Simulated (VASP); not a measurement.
Set up this calculation in VASP 6.6.1, as the native input.

| Property | Result |
| --- | --- |
| Task | relaxation of cell and atoms |
| Functional | PBE |
| Potentials or basis | VASP PAW PBE potentials, release 64 (Nb_sv, W_sv, S) |
| Cutoff | 600 eV |
| k mesh | 4 × 4 × 4 |
| Occupations | gaussian, width 0.15 eV |
| Spin | no spin polarisation |
| Dipole correction | no |
| Further INCAR settings | ALGO = Normal; EDIFF = 1e-06; IBRION = 2; EDIFFG = -0.08; NSW = 36; ISIF = 3 |

The structure of NbWS4 lies in POSCAR:

```
NbWS4
1.0
    1.6250000000      0.9381941900     13.3000000000
   -1.6250000000      0.9381941900     13.3000000000
    0.0000000000     -1.8763883700     13.3000000000
Nb W S
1 1 4
Direct
    0.0000000000      0.0000000000      0.0000000000
    0.5000000000      0.5000000000      0.5000000000
    0.8726000000      0.8726000000      0.8726000000
    0.7940000000      0.7940000000      0.7940000000
    0.3726000000      0.3726000000      0.3726000000
    0.2940000000      0.2940000000      0.2940000000
```

The input as run:

INCAR

```
SYSTEM = NbWS4
PREC = Accurate
ENCUT = 600
EDIFF = 1E-6
ISMEAR = 0
SIGMA = 0.15
LREAL = .False.
LASPH = .True.
NELM = 80
ALGO = Normal
ISIF = 3
LWAVE = .False.
LCHARG = .False.
GGA = PE
IBRION = 2
NSW = 36
EDIFFG = -0.08
```

KPOINTS

```
Automatic mesh
0
Gamma
  4 4 4
  0 0 0
```

Potentials or basis: VASP PAW PBE potentials, release 64 (Nb_sv, W_sv, S).

The run is started by

```bash
$ cat potpaw_PBE.64/Nb_sv/POTCAR potpaw_PBE.64/W_sv/POTCAR potpaw_PBE.64/S/POTCAR > POTCAR
$ mpirun -np 1 vasp_std > vasp.out
```

It gave:

| Quantity | Value |
| --- | --- |
| Relaxed volume | 20.46 Å³/atom |
| Relaxed cell | a = 13.443 Å, b = 13.443 Å, c = 13.443 Å, α = 13.94°, β = 13.94°, γ = 13.94° |
| Space group after relaxing (to 0.1 Å) | R3m (No. 160) |
| Energy gained by relaxing | 5.4 meV/atom |
| Ionic steps | 5 |
| Pressure after relaxing | 0.0 GPa |
| Largest force after relaxing | 0.028 eV/Å |
| Band gap on the k mesh | zero (an odd number of electrons rules out a gap without spin polarisation) |

Caveat: the k points lie up to 0.56 Å⁻¹ apart in the final cell, too coarse for converged energies and pressures of a metal; spin-orbit coupling is left out, which moves the levels of the heavy elements; an odd number of electrons without spin polarisation forces a metal; a magnetic or distorted state may lie lower.

It took 49 min on 1 thread of AMD EPYC 9R45 96-Core Processor (Zen 5) (shared host), peak memory 1.9 GiB.
